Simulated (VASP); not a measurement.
# SiO2 in VASP: notebook, part 2 of 2

VASP 6.6.1. The steps go on from the part before.

**3. Single point, PBE+D3(BJ) (10.48 Å³/atom)**

This run uses another cell than the first one, of 10.48 Å³/atom.

INCAR reads:

```
SYSTEM = SiO2
ALGO     = Normal         ! electronic algorithm
EDIFF    = 1E-6           ! SCF threshold, eV
ENCUT    = 520            ! plane-wave cutoff, eV
GGA      = PE             ! functional
ISIF     = 2              ! what is computed and relaxed
ISMEAR   = 0              ! smearing method
IVDW     = 12             ! dispersion correction
LASPH    = .TRUE.         ! aspherical terms in the spheres
LCHARG   = .FALSE.        ! write CHGCAR
LREAL    = .FALSE.        ! projectors in reciprocal space
LWAVE    = .FALSE.        ! write WAVECAR
NBANDS   = 15             ! bands
NELM     = 60             ! most SCF steps
PREC     = Accurate       ! precision mode
SIGMA    = 0.02           ! smearing width, eV
```

KPOINTS reads:

```
k-points
0
G
  12 12 12
  0 0 0
```

POSCAR reads:

```
SiO2
1.0
    1.3474631294      0.7779582003      5.0002505318
   -1.3474631294      0.7779582003      5.0002505318
    0.0000000000     -1.5559164011      5.0002505317
Si O
1 2
Direct
    0.5000000000      0.5000000000      0.5000000000
    0.7722720774      0.7722720774      0.7722720774
    0.2277279226      0.2277279226      0.2277279226
```

Potentials or basis: VASP PAW PBE potentials, release 64 (Si, O).

Launch:

```
$ cat potpaw_PBE.64/Si/POTCAR potpaw_PBE.64/O/POTCAR > POTCAR
$ mpirun -np 1 vasp_std > vasp.out
```

OUTCAR:

```text
SYSTEM = SiO2
   EDIFF = 1E-6
   ENCUT = 520
   GGA = PE
   ISIF = 2
   ISMEAR = 0
   IVDW = 12
   LASPH = .TRUE.
   LREAL = .FALSE.
   NELM = 60
   PREC = Accurate
 IVDW          = 12

 ion  position               nearest neighbor table
   1  0.500  0.500  0.500-   3 1.81   2 1.81   3 1.81   3 1.81   2 1.81   2 1.81
   2  0.772  0.772  0.772-   1 1.81   1 1.81   1 1.81
   3  0.228  0.228  0.228-   1 1.81   1 1.81   1 1.81

  LATTYP: Found a trigonal (rhomboedric) cell.
 ALAT       =     5.2367338320
 COS(alpha) =     0.8675832954

  Lattice vectors:

 A1 = (   1.3474631294,   0.7779582003,   5.0002505318)
 A2 = (  -1.3474631294,   0.7779582003,   5.0002505318)
 A3 = (   0.0000000000,  -1.5559164011,   5.0002505317)

Analysis of symmetry for initial positions (statically):
=====================================================================
 Subroutine PRICEL returns:
 Original cell was already a primitive cell.

 Routine SETGRP: Setting up the symmetry group for a
 trigonal (rhombohedral) supercell.

 Subroutine GETGRP returns: Found 12 space group operations
 (whereof 12 operations were pure point group operations)
 out of a pool of 12 trial point group operations.

The static configuration has the point symmetry D_3d.

Analysis of symmetry for dynamics (positions and initial velocities):
=====================================================================
 Subroutine PRICEL returns:
 Original cell was already a primitive cell.

 Routine SETGRP: Setting up the symmetry group for a
 trigonal (rhombohedral) supercell.

 Subroutine GETGRP returns: Found 12 space group operations
 (whereof 12 operations were pure point group operations)
 out of a pool of 12 trial point group operations.

The dynamic configuration has the point symmetry D_3d.

 Subroutine INISYM returns: Found 12 space group operations
 (whereof 12 operations are pure point group operations),
 and found     1 'primitive' translations

----------------------------------------------------------------------------------------

                                     Primitive cell

  volume of cell :      31.4497

  direct lattice vectors                    reciprocal lattice vectors
     1.347463129  0.777958200  5.000250532     0.371067667  0.214236018  0.066663326
    -1.347463129  0.777958200  5.000250532    -0.371067667  0.214236018  0.066663326
     0.000000000 -1.555916401  5.000250532     0.000000000 -0.428472035  0.066663326

  length of vectors
     5.236733832  5.236733832  5.236733832     0.433626895  0.433626895  0.433626895

  position of ions in fractional coordinates (direct lattice)
     0.500000000  0.500000000  0.500000000
     0.772272077  0.772272077  0.772272077
     0.227727923  0.227727923  0.227727923

  ion indices of the primitive-cell ions
   primitive index   ion index
                 1           1
                 2           2
                 3           3

----------------------------------------------------------------------------------------

 KPOINTS: k-points

Automatic generation of k-mesh.
 Grid dimensions read from file:
[... 47 lines left out ...]
   k-points           NKPTS =    189   k-points in BZ     NKDIM =    189   number of bands    NBANDS=     15
   number of dos      NEDOS =    301   number of ions     NIONS =      3
   total plane-waves  NPLWV =  64000
   dimension x,y,z NGX =    40 NGY =   40 NGZ =   40
   dimension x,y,z NGXF=    80 NGYF=   80 NGZF=   80
   ions per type =               1   2
   NGX,Y,Z   is equivalent  to a cutoff of  12.70, 12.70, 12.70 a.u.
   NGXF,Y,Z  is equivalent  to a cutoff of  25.40, 25.40, 25.40 a.u.
 SYSTEM =  SiO2
   PREC   = accura    normal or accurate (medium, high low for compatibility)
   ISTART =      0    job   : 0-new  1-cont  2-samecut
   ICHARG =      2    charge: 1-file 2-atom 10-const
   ISPIN  =      1    spin polarized calculation?
   LNONCOLLINEAR =      F non collinear calculations
   LSORBIT =      F    spin-orbit coupling
   LASPH  =      T    aspherical Exc in radial PAW
   ENCUT  =  520.0 eV  38.22 Ry    6.18 a.u.   9.74  9.74  9.74*2*pi/ulx,y,z
   NELM   =     60;   NELMIN=  2; NELMDL= -5     # of ELM steps
   EDIFF  = 0.1E-05   stopping-criterion for ELM
   LREAL  =      F    real-space projection
   EDIFFG = 0.1E-04   stopping-criterion for IOM
   NSW    =      0    number of steps for IOM
   IBRION =     -1    ionic relax: 0-MD 1-quasi-New 2-CG
   NFREE  =      0    steps in history (QN), initial steepest desc. (CG)
   ISIF   =      2    stress and relaxation
   ISYM   =      2    0-nonsym 1-usesym 2-fastsym
   POTIM  = 0.5000    time-step for ionic-motion
   TEBEG  =    0.0;   TEEND  =   0.0 temperature during run
   PSTRESS=    0.0 pullay stress
   NELECT =      16.0000    total number of electrons
   NUPDOWN=      -1.0000    fix difference up-down
   EMIN   =  10.00;   EMAX   =-10.00  energy-range for DOS
   EFERMI =   0.00;   METHOD = LEGACY
   ISMEAR =     0;   SIGMA  =   0.02  broadening in eV -4-tet -1-fermi 0-gaus
   EFERMI_NEDOS =   21; number of points for ismear=-14 and -15
   IALGO  =     38    algorithm
   IMIX   =      4    mixing-type and parameters
     AMIX     =   0.40;   BMIX     =  1.00
     AMIX_MAG =   1.60;   BMIX_MAG =  1.00
  volume/ion in A,a.u.               =      10.48        70.74
  Fermi-wavevector in a.u.,A,eV,Ry     =   1.306901  2.469685 23.238626  1.707991
  Thomas-Fermi vector in A             =   2.437672
   LORBIT       =      0    0 simple, 1 ext, 2 COOP (PROOUT), +10 PAW based schemes
   GGA     = PE    functional components
   LHFCALC =     F    Hartree Fock is set to
   AEXX    =    0.0000 exact exchange contribution
   IVDW    =    12    specifies the selected vdW correction
   LEPSILON=     F    determine dielectric tensor
   LRPA    =     F    only Hartree local field effects (RPA)
 non-spin polarized calculation
 Gauss-broadening in eV      SIGMA  =   0.02
  energy-cutoff  :      520.00
  volume of cell :       31.45
 maximum number of plane-waves:       863
   NGX = 19   NGY = 19   NGZ = 19

 number of electron      16.0000002 magnetization

 Free energy of the ion-electron system (eV)
  ---------------------------------------------------
  ext. energy  EPLUGINS =         0.00000000
  ---------------------------------------------------
  free energy    TOTEN  =       -22.76095014 eV

  energy without entropy =      -22.76095014  energy(sigma->0) =      -22.76095014

 E-fermi :   3.0548     XC(G=0): -10.1118

 val. band max:        2.9000248935   @ k =  -0.1667   0.0833  -0.0000
 cond. band min:       9.0857276189   @ k =   0.0000   0.0000   0.0000
 fundamental gap:      6.1857027254
 Fermi energy:         3.0548038496

 k-point     1 :       0.0000    0.0000    0.0000
  band No.  band energies     occupation
      1     -18.3466      2.00000
      2     -14.5452      2.00000
      3      -2.0293      2.00000
      4       0.7561      2.00000
      5       0.7561      2.00000
      6       1.8297      2.00000
      7       1.8297      2.00000
      8       2.5367      2.00000
      9       9.0857      0.00000
     10      11.1915      0.00000
     11      15.1732      0.00000
     12      16.1274      0.00000
     13      16.1274      0.00000
     14      19.5027      0.00000
[... 401 lines left out ...]
      2     -14.4751      2.00000
      3      -5.0703      2.00000
      4      -3.0754      2.00000
      5      -2.1646      2.00000
      6      -0.0584      2.00000
      7       1.6707      2.00000
      8       2.1274      2.00000
      9      12.1929      0.00000
     10      14.7122      0.00000
     11      16.3017      0.00000
     12      17.2949      0.00000
     13      17.3696      0.00000
     14      17.9938      0.00000
     15      18.8999      0.00000

 [... further k-points ...]

------------------------ aborting loop because EDIFF is reached ----------------------------------------

 Edisp (eV)   -0.50976

 E8    (eV) :    -0.1707

  FORCE on cell =-STRESS in cart. coord.  units (eV):
  Direction    XX          YY          ZZ          XY          YZ          ZX
  --------------------------------------------------------------------------------------
  -------------------------------------------------------------------------------------
  Total      -0.21438    -0.21438    -0.38239     0.00000     0.00000     0.00000
  in kB     -10.92142   -10.92142   -19.48070     0.00000     0.00000     0.00000
  external pressure =      -13.77 kB  Pullay stress =        0.00 kB

 VOLUME and BASIS-vectors are now :
 -----------------------------------------------------------------------------
  energy-cutoff  :      520.00
  volume of cell :       31.45
      direct lattice vectors                 reciprocal lattice vectors
     1.347463129  0.777958200  5.000250532     0.371067667  0.214236018  0.066663326
    -1.347463129  0.777958200  5.000250532    -0.371067667  0.214236018  0.066663326
     0.000000000 -1.555916401  5.000250532     0.000000000 -0.428472035  0.066663326

 POSITION                                       TOTAL-FORCE (eV/Angst)
 -----------------------------------------------------------------------------------
      0.00000     -0.00000      7.50038         0.000000      0.000000     -0.000000
      0.00000     -0.00000     11.58466         0.000000      0.000000     -0.012004
      0.00000     -0.00000      3.41609         0.000000     -0.000000      0.012004
 -----------------------------------------------------------------------------------
    total drift:                                0.000000     -0.000000      0.000000

  FREE ENERGIE OF THE ION-ELECTRON SYSTEM (eV)
  ---------------------------------------------------
  free  energy   TOTEN  =       -23.2707148410 eV

  energy  without entropy=      -23.2707148410  energy(sigma->0) =      -23.27071484
```

It took 3 min on 1 thread of Intel Xeon Platinum 8175M at 2.50GHz (Skylake/Cascade Lake), shared host; peak memory 0.28 GiB.

What came out:

```yaml
Free_energy: -23.2707 eV
Pressure: -1.4 GPa
Largest_force: 0.012 eV/Å
Band_gap_on_the_k_mesh: 6.19 eV (least direct gap 6.55 eV)
Dispersion_energy_per_atom: -0.170 eV
```

Forces on the atoms (eV/Å):
```
Si   0.000  0.000  0.000
O    0.000  0.000 -0.012
O    0.000  0.000  0.012
```

A k mesh can miss the band edges.

**4. Single point, PBE+D3(BJ)**

INCAR reads:

```
SYSTEM = SiO2
ALGO = Normal ; EDIFF = 1E-6
ENCUT = 520 ; GGA = PE
ISIF = 2 ; ISMEAR = 0
IVDW = 12 ; LASPH = .TRUE.
LCHARG = .FALSE. ; LREAL = .FALSE.
LWAVE = .FALSE. ; NBANDS = 25
NELM = 100 ; PREC = Accurate
SIGMA = 0.1
```

KPOINTS reads:

```
k-points
0
G
  6 4 6
  0 0 0
```

POSCAR reads:

```
SiO2
1.0
    1.3435865999      2.3274527021     -0.0031686019
   -4.0312343911      2.3276821789      0.0139364529
   -0.0145374198     -1.5496474494      4.5813778506
Si O
2 4
Direct
    0.7499993523      0.2500025373      0.5000084424
    0.2500037806      0.7499972606      0.4999920222
    0.1493631396      0.3845517572      0.3003281390
    0.6493660677      0.8845532978      0.3003226145
    0.3506338446      0.1154458256      0.6996763632
    0.8506338152      0.6154493214      0.6996724189
```

Launch:

```
$ cat potpaw_PBE.64/Si/POTCAR potpaw_PBE.64/O/POTCAR > POTCAR
$ mpirun -np 1 vasp_std > vasp.out
```

Run time: 95 s. Hardware: 1 thread of Intel Xeon Platinum 8175M at 2.50GHz (Skylake/Cascade Lake), shared host; peak memory 0.23 GiB.

It converged, with:

```yaml
Free_energy: -46.5800 eV
Pressure: 0.5 GPa
Largest_force: 0.014 eV/Å
Band_gap_on_the_k_mesh: 6.17 eV
Dispersion_energy_per_atom: -0.187 eV
```

Forces on the atoms (eV/Å):
```
Si   0.000  0.000  0.000
Si   0.000  0.000  0.000
O    0.000  0.000 -0.014
O    0.000  0.000 -0.014
O    0.000  0.000  0.014
O    0.000  0.000  0.014
```

Stress tensor (GPa, compression positive):
```
 0.82  0.00  0.05
 0.00  0.80 -0.01
 0.05 -0.01 -0.20
```

Levels at points of the mesh, in eV from the valence-band top:
| k point | band 14 | band 15 | band 16 | band 17 | band 18 | band 19 |
| --- | --- | --- | --- | --- | --- | --- |
| (0.00, 0.00, 0.00) | -1.21 | -1.21 | -0.22 | 6.17 | 7.91 | 8.16 |
| (0.50, 0.00, 0.00) | -1.67 | -0.55 | -0.55 | 9.88 | 9.88 | 12.09 |
| (0.00, 0.50, 0.00) | -1.37 | -0.16 | -0.16 | 8.52 | 8.52 | 9.82 |
| (0.50, 0.50, 0.00) | -1.61 | -1.50 | -0.87 | 7.62 | 7.91 | 9.84 |
| (0.00, 0.00, 0.50) | -1.24 | -1.24 | -0.89 | 7.09 | 7.62 | 8.26 |
| (0.50, 0.00, 0.50) | -1.68 | -0.55 | -0.55 | 9.88 | 9.88 | 12.09 |
| (0.00, 0.50, 0.50) | -1.32 | -0.66 | -0.66 | 8.58 | 8.58 | 9.73 |
| (0.50, 0.50, 0.50) | -1.61 | -1.49 | -0.87 | 7.61 | 7.91 | 9.84 |

**5. Relaxation of shape and atoms at fixed volume, PBE+D3(BJ) (8.39 Å³/atom)**

This run uses another cell than the first one, of 8.39 Å³/atom.

INCAR reads:

```
SYSTEM = SiO2
  PREC = Accurate
  ENCUT = 600
  EDIFF = 1E-6
  ISMEAR = 0
  SIGMA = 0.02
  LREAL = .False.
  LASPH = .True.
  NELM = 100
  ALGO = Normal
  ISIF = 4
  LWAVE = .False.
  LCHARG = .False.
  GGA = PE
  IVDW = 12
  IBRION = 2
  NSW = 50
  EDIFFG = -0.01
```

KPOINTS reads:

```
regular mesh
0
Gamma
  12 12 12
  0 0 0
```

POSCAR reads:

```
SiO2
1.0
    1.3178943470      0.7608866560      4.1817141495
   -1.3178943470      0.7608866560      4.1817141495
    0.0000000000     -1.5217733120      4.1817141495
Si O
1 2
Direct
    0.5000000000      0.5000000000      0.5000000000
    0.7614296012      0.7614296012      0.7614296012
    0.2385703988      0.2385703988      0.2385703988
```

Launch:

```
$ cat potpaw_PBE.64/Si/POTCAR potpaw_PBE.64/O/POTCAR > POTCAR
$ mpirun -np 1 vasp_std > vasp.out
```

Run time: 4.7 min. Hardware: 1 thread of AMD EPYC 7R13 (Zen 3), shared host; peak memory 0.23 GiB.

The run converged. Its results:

```yaml
Free_energy: -23.1987 eV
Energy_gained_by_relaxing: 6.2 meV/atom
Ionic_steps: 4
Pressure_after_relaxing: 10.9 GPa
Largest_force_after_relaxing: 0.005 eV/Å
Band_gap_on_the_k_mesh: 6.33 eV (least direct gap 6.39 eV)
Dispersion_energy_per_atom: -0.217 eV
```

Forces on the atoms (eV/Å):
```
Si   0.000  0.000  0.000
O    0.000  0.000 -0.005
O    0.000  0.000  0.005
```

Stress tensor (GPa, compression positive):
```
10.86  0.00  0.00
 0.00 10.86  0.00
 0.00  0.00 11.04
```

Step by step:
```tsv
step	energy change (eV)	largest force (eV/Å)	pressure (GPa)	volume (Å³)
1	0.0000	0.5361	17.17	25.16
2	-0.0150	0.1978	11.21	25.16
3	-0.0152	0.1191	11.84	25.16
4	-0.0185	0.0046	10.92	25.16
```

Final structure:
```
Si O
1.0
     1.32913    0.76737    4.11133
    -1.32913    0.76737    4.11133
     0.00000   -1.53474    4.11133
Si O
1 2
Cartesian
  0.0000 0.0000 6.1670
  0.0000 0.0000 9.3692
  0.0000 0.0000 2.9648
```

Levels at points of the mesh, in eV from the valence-band top:
```
           k point  band 4  band 5  band 6  band 7  band 8  band 9  band 10  band 11  band 12
(0.00, 0.00, 0.00)   -2.79   -2.79   -1.55   -1.55   -0.06    6.33     7.87    13.03    13.03
(0.50, 0.00, 0.00)   -6.83   -4.45   -2.74   -2.34   -2.24    7.97    10.52    13.39    14.95
(0.50, 0.50, 0.00)   -7.35   -4.63   -2.16   -1.96   -0.97    7.32     9.70    11.56    15.43
(0.50, 0.50, 0.50)   -2.70   -2.70   -2.47   -1.68   -1.68    7.39     8.33    13.27    13.27
```

A k mesh can miss the band edges.

**6. Relaxation of shape and atoms at fixed volume, PBE+D3(BJ) (8.67 Å³/atom)**

This run uses another cell than the first one, of 8.67 Å³/atom.

INCAR reads:

```
PREC = Accurate
ENCUT = 600
EDIFF = 1E-6
ISMEAR = 0
SIGMA = 0.02
LREAL = F
LASPH = T
NELM = 100
ALGO = Normal
ISIF = 4
LWAVE = F
LCHARG = F
GGA = PE
IVDW = 12
IBRION = 2
NSW = 50
EDIFFG = -0.01
```

KPOINTS reads:

```
regular mesh
0
Gamma
  12 12 12
```

POSCAR reads:

```
SiO2
1.0
    1.3228988585      0.7637760121      4.2916171217
   -1.3228988585      0.7637760121      4.2916171217
    0.0000000000     -1.5275520241      4.2916171217
Si O
1 2
Direct
    0.5000000000      0.5000000000      0.5000000000
    0.7631509050      0.7631509050      0.7631509050
    0.2368490950      0.2368490950      0.2368490950
```

Potentials or basis: VASP PAW PBE potentials, release 64 (Si, O).

Launch:

```
$ cat potpaw_PBE.64/Si/POTCAR potpaw_PBE.64/O/POTCAR > POTCAR
$ mpirun -np 1 vasp_std > vasp.out
```

Wall time 4.6 min (1 thread of AMD EPYC 7R13 (Zen 3), shared host); peak memory 0.23 GiB.

The run converged. Its results:

* Free energy: -23.2483 eV
* Energy gained by relaxing: 6.4 meV/atom
* Ionic steps: 4
* Pressure after relaxing: 6.5 GPa
* Largest force after relaxing: 0.005 eV/Å
* Band gap on the k mesh: 6.21 eV (least direct gap 6.32 eV)
* Dispersion energy per atom: -0.209 eV

Forces in eV/Å, atoms in the order of the input:
```
Si   0.000  0.000  0.000
O    0.000  0.000 -0.005
O    0.000  0.000  0.005
```

Stress tensor (GPa, compression positive):
```
6.46 0.00 0.00
0.00 6.46 0.00
0.00 0.00 6.69
```

The path:
| step | energy change (eV) | largest force (eV/Å) | pressure (GPa) | volume (Å³) |
| --- | --- | --- | --- | --- |
| 1 | 0.0000 | 0.5166 | 13.02 | 26.02 |
| 2 | -0.0155 | 0.1487 | 7.40 | 26.02 |
| 3 | -0.0155 | 0.1290 | 7.57 | 26.02 |
| 4 | -0.0192 | 0.0051 | 6.54 | 26.02 |

Final structure:
```
CELL_PARAMETERS angstrom
1.33509 0.77082 4.21359
-1.33509 0.77082 4.21359
0.00000 -1.54163 4.21359
ATOMIC_POSITIONS crystal
Si 0.50000 0.50000 0.50000
O 0.76129 0.76129 0.76129
O 0.23871 0.23871 0.23871
```

Levels at points of the mesh, in eV from the valence-band top:
```tsv
k point	band 5	band 6	band 7	band 8	band 9	band 10	band 11	band 12
(0.00, 0.00, 0.00)	-2.67	-1.47	-1.47	-0.11	6.21	7.91	13.00	13.00
(0.50, 0.00, 0.00)	-4.35	-2.57	-2.11	-2.10	7.90	10.48	13.34	14.84
(0.50, 0.50, 0.00)	-4.49	-2.09	-1.87	-0.96	7.36	9.68	11.63	15.33
(0.50, 0.50, 0.50)	-2.60	-2.24	-1.57	-1.57	7.24	8.26	13.20	13.20
```

**7. Summary**

```tsv
task	cell	k mesh	cutoff (eV)	smearing	gap on the mesh (eV)	pressure (GPa)	largest force (eV/Å)
single point	a = 5.069 Å, angles 30.8°, 3 atoms, atomic positions A	12 × 12 × 12	520	gaussian 0.02 eV	6.17	-1.0	0.01
single point	a = 5.237 Å, angles 29.8°, 3 atoms, atomic positions B	12 × 12 × 12	520	gaussian 0.02 eV	6.19	-1.4	0.01
single point	a = 2.687, b = 4.655, c = 4.836 Å, angles 98.9, 106.3, 90.0°, 6 atoms, atomic positions C	6 × 4 × 6	520	gaussian 0.1 eV	6.17	0.5	0.01
relaxation of shape and atoms at fixed volume	relaxed from a = 4.450 Å, angles 34.5°, 3 atoms, atomic positions D	12 × 12 × 12	600	gaussian 0.02 eV	6.33	10.9	-
relaxation of shape and atoms at fixed volume	relaxed from a = 4.555 Å, angles 33.8°, 3 atoms, atomic positions E	12 × 12 × 12	600	gaussian 0.02 eV	6.21	6.5	0.01
```

Alike in all rows: level PBE+D3(BJ); potentials or basis VASP PAW PBE potentials, release 64 (Si, O); no spin polarisation.

Total energies depend on the potentials used, so only differences within one code and one set of settings carry meaning.
